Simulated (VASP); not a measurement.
# Ta2Al5 (Cmmm) in VASP: further runs

Runs on Ta2Al5. Level: PBE. Tasks: single point.

All numbers are computed with VASP 6.6.1; they aren't measurements. Logs are shortened: lines on timing, memory, paths and dates and some standing lists are left out, and cuts for length are marked.

## (1) The cell of the first run

It takes space group Cmmm (No. 65, orthorhombic). Conventional cell: a = 5.565 Å, b = 9.177 Å, c = 5.326 Å, α = 90.00°, β = 90.00°, γ = 90.00°. Within 3.5 Å of Ta (site symmetry 2/m) lie 8 Al at 2.66 to 2.98 Å and 2 Ta at 2.78 Å. Within 3.5 Å of Al (site symmetry 2/m) lie 2 Ta at 2.66 Å and 6 Al at 2.78 to 3.01 Å. Within 3.4 Å of Al (site symmetry mm2) lie 8 Al at 2.59 to 3.07 Å and 4 Ta at 2.98 Å. Al (site symmetry mmm) has 4 Ta at 2.68 Å and 4 Al at 3.07 Å within 3.5 Å.

The cell was generated, and may not be a known phase.

## (2) Single point, PBE

Input file INCAR:

```
SYSTEM = Ta2Al5
PREC = Accurate ; ENCUT = 500
EDIFF = 1E-6 ; ISMEAR = 0
SIGMA = 0.2 ; LREAL = .FALSE.
LASPH = .TRUE. ; NELM = 120
ALGO = Normal ; ISIF = 2
LWAVE = .FALSE. ; LCHARG = .TRUE.
GGA = PE ; LELF = .TRUE.
LVHAR = .TRUE. ; NBANDS = 28
GGA_COMPAT = .FALSE.
```

Input file KPOINTS:

```
regular mesh
0
G
  4 4 3
  0 0 0
```

Input file POSCAR:

```
Ta2Al5
1.0
    2.7825194045     -4.5882853154      0.0000000000
    2.7825194045      4.5882853154      0.0000000000
    0.0000000000      0.0000000000      5.3260459640
Ta Al
2 5
Direct
    0.0000000000      0.5000000000      0.0000000000
    0.5000000000      0.0000000000      0.0000000000
    0.0000000000      0.5000000000      0.5000000000
    0.5000000000      0.0000000000      0.5000000000
    0.0000000000      0.0000000000      0.7564747756
    0.0000000000      0.0000000000      0.2435252244
    0.5000000000      0.5000000000      0.0000000000
```

Potentials or basis: VASP PAW PBE potentials, release 64 (Ta_pv, Al).

Started as:

```bash
cat potpaw_PBE.64/Ta_pv/POTCAR potpaw_PBE.64/Al/POTCAR > POTCAR
mpirun -np 1 vasp_std > vasp.out
```

OUTCAR:

```text
SYSTEM = Ta2Al5
   PREC = Accurate
   ENCUT = 500
   EDIFF = 1E-6
   ISMEAR = 0
   LREAL = .FALSE.
   LASPH = .TRUE.
   NELM = 120
   ISIF = 2
   GGA = PE

 ion  position               nearest neighbor table
   1  0.000  0.500  0.000-   3 2.66   3 2.66   7 2.68   7 2.68   2 2.78   2 2.78   5 2.98   6 2.98
                             5 2.98   6 2.98
   2  0.500  0.000  0.000-   4 2.66   4 2.66   7 2.68   7 2.68   1 2.78   1 2.78   5 2.98   5 2.98
                             6 2.98   6 2.98
   3  0.000  0.500  0.500-   1 2.66   1 2.66   4 2.78   4 2.78   5 3.01   5 3.01   6 3.01   6 3.01

   4  0.500  0.000  0.500-   2 2.66   2 2.66   3 2.78   3 2.78   5 3.01   5 3.01   6 3.01   6 3.01

   5  0.000  0.000  0.756-   6 2.59   6 2.73   1 2.98   2 2.98   1 2.98   2 2.98   3 3.01   3 3.01
                             4 3.01   4 3.01   7 3.07   7 3.07
   6  0.000  0.000  0.244-   5 2.59   5 2.73   2 2.98   1 2.98   1 2.98   2 2.98   4 3.01   3 3.01
                             3 3.01   4 3.01   7 3.07   7 3.07
   7  0.500  0.500  0.000-   1 2.68   2 2.68   2 2.68   1 2.68   5 3.07   6 3.07   5 3.07   6 3.07

  LATTYP: Found a base centered orthorhombic cell.
 ALAT       =     5.5650388090
 B/A-ratio  =     1.6489679490
 C/A-ratio  =     0.9570545951

  Lattice vectors:

 A1 = (   2.7825194045,  -4.5882853154,   0.0000000000)
 A2 = (   2.7825194045,   4.5882853154,   0.0000000000)
 A3 = (   0.0000000000,   0.0000000000,   5.3260459640)

Analysis of symmetry for initial positions (statically):
=====================================================================
 Subroutine PRICEL returns:
 Original cell was already a primitive cell.

 Routine SETGRP: Setting up the symmetry group for a
 base centered orthorhombic supercell.

 Subroutine GETGRP returns: Found  8 space group operations
 (whereof  8 operations were pure point group operations)
 out of a pool of  8 trial point group operations.

The static configuration has the point symmetry D_2h.

Analysis of symmetry for dynamics (positions and initial velocities):
=====================================================================
 Subroutine PRICEL returns:
 Original cell was already a primitive cell.

 Routine SETGRP: Setting up the symmetry group for a
 base centered orthorhombic supercell.

 Subroutine GETGRP returns: Found  8 space group operations
 (whereof  8 operations were pure point group operations)
 out of a pool of  8 trial point group operations.

[... 94 lines left out ...]
   LNONCOLLINEAR =      F non collinear calculations
   LSORBIT =      F    spin-orbit coupling
   LASPH  =      T    aspherical Exc in radial PAW
   ENCUT  =  500.0 eV  36.75 Ry    6.06 a.u.   9.78  9.78  9.71*2*pi/ulx,y,z
   NELM   =    120;   NELMIN=  2; NELMDL= -5     # of ELM steps
   EDIFF  = 0.1E-05   stopping-criterion for ELM
   LREAL  =      F    real-space projection
[... 7 lines left out ...]
   TEBEG  =    0.0;   TEEND  =   0.0 temperature during run
   PSTRESS=    0.0 pullay stress
   NELECT =      37.0000    total number of electrons
   NUPDOWN=      -1.0000    fix difference up-down
   EMIN   =  10.00;   EMAX   =-10.00  energy-range for DOS
   EFERMI =   0.00;   METHOD = LEGACY
   ISMEAR =     0;   SIGMA  =   0.20  broadening in eV -4-tet -1-fermi 0-gaus
   EFERMI_NEDOS =   21; number of points for ismear=-14 and -15
   IALGO  =     38    algorithm
   IMIX   =      4    mixing-type and parameters
     AMIX     =   0.40;   BMIX     =  1.00
     AMIX_MAG =   1.60;   BMIX_MAG =  1.00
  volume/ion in A,a.u.               =      19.43       131.11
  Fermi-wavevector in a.u.,A,eV,Ry     =   1.060802  2.004625 15.310641  1.125300
  Thomas-Fermi vector in A             =   2.196196
   LORBIT       =      0    0 simple, 1 ext, 2 COOP (PROOUT), +10 PAW based schemes
   GGA     = PE    functional components
   LHFCALC =     F    Hartree Fock is set to
   AEXX    =    0.0000 exact exchange contribution
   IVDW    =     0    specifies the selected vdW correction
   LEPSILON=     F    determine dielectric tensor
   LRPA    =     F    only Hartree local field effects (RPA)
 non-spin polarized calculation
 Gauss-broadening in eV      SIGMA  =   0.20
  energy-cutoff  :      500.00
  volume of cell :      136.00
 maximum number of plane-waves:      3472
   NGX = 19   NGY = 19   NGZ = 19

 number of electron      36.9999994 magnetization

 Free energy of the ion-electron system (eV)
  ---------------------------------------------------
  ext. energy  EPLUGINS =         0.00000000
  ---------------------------------------------------
  free energy    TOTEN  =       -41.07108361 eV

  energy without entropy =      -40.97013460  energy(sigma->0) =      -41.02060910

 E-fermi :   5.6039     XC(G=0): -10.2112

 val. band max:        5.5835474402   @ k =   0.2500   0.0000   0.3333
 cond. band min:       5.6313771785   @ k =  -0.2500   0.2500   0.0000
 fundamental gap:      0.0478297384
 Fermi energy:         5.6038555003

 k-point     1 :       0.0000    0.0000    0.0000
  band No.  band energies     occupation
      1     -28.7149      2.00000
      2     -28.4071      2.00000
      3     -28.3611      2.00000
      4     -28.2910      2.00000
      5     -28.2440      2.00000
      6     -27.7128      2.00000
[... 423 lines left out ...]
     27      10.0665      0.00000
     28      10.1167      0.00000

------------------------ aborting loop because EDIFF is reached ----------------------------------------

  FORCE on cell =-STRESS in cart. coord.  units (eV):
  Direction    XX          YY          ZZ          XY          YZ          ZX
  --------------------------------------------------------------------------------------
  -------------------------------------------------------------------------------------
  Total       -0.2875884      0.2612827     -0.3588608      0.0000000      0.0000000      0.0000000
  in kB       -3.3881169      3.0782068     -4.2277873      0.0000000      0.0000000      0.0000000
  external PRESSURE =      -1.5125658 kB  Pullay stress =       0.0000000 kB

 VOLUME and BASIS-vectors are now :
 -----------------------------------------------------------------------------
  energy-cutoff  :      500.00
  volume of cell :      136.00
      direct lattice vectors                 reciprocal lattice vectors
     2.782519404 -4.588285315  0.000000000     0.179693266 -0.108973171  0.000000000
     2.782519404  4.588285315  0.000000000     0.179693266  0.108973171  0.000000000
     0.000000000  0.000000000  5.326045964     0.000000000  0.000000000  0.187756547

 POSITION                                       TOTAL-FORCE (eV/Angst)
 -----------------------------------------------------------------------------------
      1.39126      2.29414      0.00000         0.000000     -0.000000      0.000000
      1.39126     -2.29414      0.00000         0.000000     -0.000000      0.000000
      1.39126      2.29414      2.66302         0.000000     -0.000000      0.000000
      1.39126     -2.29414      2.66302         0.000000     -0.000000      0.000000
      0.00000      0.00000      4.02902         0.000000     -0.000000      0.019118
      0.00000      0.00000      1.29703         0.000000     -0.000000     -0.019118
      2.78252      0.00000      0.00000        -0.000000      0.000000      0.000000
 -----------------------------------------------------------------------------------
    total drift:                                0.000000      0.000000     -0.000000

  FREE ENERGIE OF THE ION-ELECTRON SYSTEM (eV)
  ---------------------------------------------------
  free  energy   TOTEN  =       -41.0710836077 eV

  energy  without entropy=      -40.9701345973  energy(sigma->0) =      -41.02060910
```

OSZICAR:

```text
N       E                     dE             d eps       ncg     rms          rms(c)
DAV:   1     0.186270427509E+03    0.18627E+03   -0.16726E+04   824   0.111E+03
DAV:   2    -0.336802560075E+02   -0.21995E+03   -0.21305E+03   936   0.262E+02
DAV:   3    -0.421506608895E+02   -0.84704E+01   -0.82224E+01  1040   0.451E+01
DAV:   4    -0.423279543516E+02   -0.17729E+00   -0.17655E+00   964   0.651E+00
DAV:   5    -0.423316106202E+02   -0.36563E-02   -0.36540E-02  1020   0.106E+00    0.180E+01
DAV:   6    -0.413594211605E+02    0.97219E+00   -0.17258E+00   940   0.709E+00    0.868E+00
DAV:   7    -0.410901117743E+02    0.26931E+00   -0.64488E-01   948   0.397E+00    0.168E+00
DAV:   8    -0.410730323271E+02    0.17079E-01   -0.10871E-01   996   0.143E+00    0.600E-01
DAV:   9    -0.410707545646E+02    0.22778E-02   -0.10015E-02   968   0.439E-01    0.311E-01
DAV:  10    -0.410709906086E+02   -0.23604E-03   -0.19793E-03   932   0.211E-01    0.851E-02
DAV:  11    -0.410710668213E+02   -0.76213E-04   -0.33017E-04   976   0.947E-02    0.442E-02
DAV:  12    -0.410710804103E+02   -0.13589E-04   -0.31367E-05   920   0.293E-02    0.772E-03
DAV:  13    -0.410710838043E+02   -0.33940E-05   -0.68545E-06   924   0.988E-03    0.382E-03
DAV:  14    -0.410710836077E+02    0.19667E-06   -0.46619E-07   660   0.359E-03
   1 F= -.41071084E+02 E0= -.41020609E+02  d E =-.100949E+00
```

stdout:

```text
POSCAR found type information on POSCAR TaAl
 POSCAR found :  2 types and       7 ions
 scaLAPACK will be used
 LDA part: xc-table for (Slater+PW92), standard interpolation
 POSCAR, INCAR and KPOINTS ok, starting setup
 FFT: planning ... GRIDC
 FFT: planning ... GRID_SOFT
 FFT: planning ... GRID
 WAVECAR not read
 entering main loop
```

Wall time 63 s (1 thread of Intel Xeon 8481C, shared host); peak memory 0.25 GiB.

What came out:

```
Free energy            : -41.0711 eV
Pressure               : -0.2 GPa
Largest force          : 0.019 eV/Å
Band gap on the k mesh : zero (an odd number of electrons rules out a gap without spin polarisation)
```

Forces on the atoms (eV/Å):
```
Ta   0.000  0.000  0.000
Ta   0.000  0.000  0.000
Al   0.000  0.000  0.000
Al   0.000  0.000  0.000
Al   0.000  0.000  0.019
Al   0.000  0.000 -0.019
Al   0.000  0.000  0.000
```

Levels at points of the mesh, in eV from the Fermi level:
| k point | band 17 | band 18 | band 19 | band 20 | band 21 | band 22 |
| --- | --- | --- | --- | --- | --- | --- |
| (0.00, 0.00, 0.00) | -1.12 | -0.85 | -0.33 | 0.82 | 2.40 | 2.64 |
| (0.50, 0.00, 0.00) | -0.59 | -0.53 | -0.20 | 0.48 | 1.85 | 2.14 |
| (0.50, 0.50, 0.00) | -1.56 | -0.56 | 0.08 | 0.96 | 1.00 | 2.32 |

Caveat: the k points lie up to 0.39 Å⁻¹ apart, too coarse for converged energies and pressures of a metal; spin-orbit coupling is left out, which moves the levels of the heavy elements.

## (3) Single point, PBE

This run uses another cell than the first one, of 17.52 Å³/atom.

Input file INCAR:

```
  PREC = Accurate
  ENCUT = 500
  EDIFF = 1E-6
  ISMEAR = 0
  SIGMA = 0.1
  LREAL = F
  LASPH = T
  NELM = 120
  ALGO = Normal
  ISIF = 2
  LWAVE = F
  LCHARG = F
  GGA = PE
  NBANDS = 28
  GGA_COMPAT = F
```

Input file KPOINTS:

```
Automatic mesh
0
Gamma
  4 4 6
```

Input file POSCAR:

```
Ta2Al5
1.0
    3.5802817785     -5.8188251730      0.0000000000
    3.5802817785      5.8188251730      0.0000000000
    0.0000000000      0.0000000000      2.9433499322
Ta Al
2 5
Direct
    0.7063562619      0.2936437381      0.5000000000
    0.2936437381      0.7063562619      0.5000000000
    0.3089042882      0.0618448652      0.0000000000
    0.6910957118      0.9381551348      0.0000000000
    0.9381551348      0.6910957118      0.0000000000
    0.0618448652      0.3089042882      0.0000000000
    0.5000000000      0.5000000000      0.0000000000
```

Potentials or basis: VASP PAW PBE potentials, release 64 (Ta_pv, Al).

Started as:

```bash
cat potpaw_PBE.64/Ta_pv/POTCAR potpaw_PBE.64/Al/POTCAR > POTCAR
mpirun -np 1 vasp_std > vasp.out
```

It took 1.7 min on 1 thread of Intel Xeon (Emerald Rapids), shared host; peak memory 0.27 GiB.

It converged, with:

| Property | Result |
| --- | --- |
| Free energy | -43.2522 eV |
| Pressure | -0.3 GPa |
| Largest force | 0.383 eV/Å |
| Band gap on the k mesh | zero (an odd number of electrons rules out a gap without spin polarisation) |

Forces in eV/Å, atoms in the order of the input:
```
Ta   0.000 -0.271  0.000
Ta   0.000  0.271  0.000
Al  -0.062  0.378  0.000
Al   0.062 -0.378  0.000
Al   0.062  0.378  0.000
Al  -0.062 -0.378  0.000
Al   0.000  0.000  0.000
```

Stress tensor (GPa, compression positive):
```
 0.85  0.00  0.00
 0.00  2.56  0.00
 0.00  0.00 -4.43
```

Levels at points of the mesh, in eV from the Fermi level:
| k point | band 15 | band 16 | band 17 | band 18 | band 19 | band 20 | band 21 | band 22 |
| --- | --- | --- | --- | --- | --- | --- | --- | --- |
| (0.00, 0.00, 0.00) | -1.28 | -1.11 | -0.78 | -0.33 | 1.20 | 1.69 | 1.85 | 2.19 |
| (0.50, 0.00, 0.00) | -2.05 | -1.72 | -0.87 | -0.69 | 1.61 | 1.87 | 2.01 | 2.07 |
| (0.50, 0.50, 0.00) | -2.38 | -1.58 | -0.74 | 0.49 | 0.65 | 1.82 | 2.00 | 2.33 |
| (0.00, 0.00, 0.50) | -1.91 | -1.25 | -1.21 | -1.00 | -0.59 | -0.12 | 0.06 | 0.74 |
| (0.50, 0.00, 0.50) | -2.19 | -2.16 | -1.76 | -1.67 | 0.25 | 0.77 | 1.04 | 1.39 |
| (0.50, 0.50, 0.50) | -2.06 | -2.05 | -1.70 | -1.18 | -0.97 | -0.11 | -0.05 | 2.15 |

Caveat: the stress differs along the axes, from -4 to 3 GPa; spin-orbit coupling is left out, which moves the levels of the heavy elements.

The gap in the log of VASP goes by the Fermi energy; the results here count the filled bands.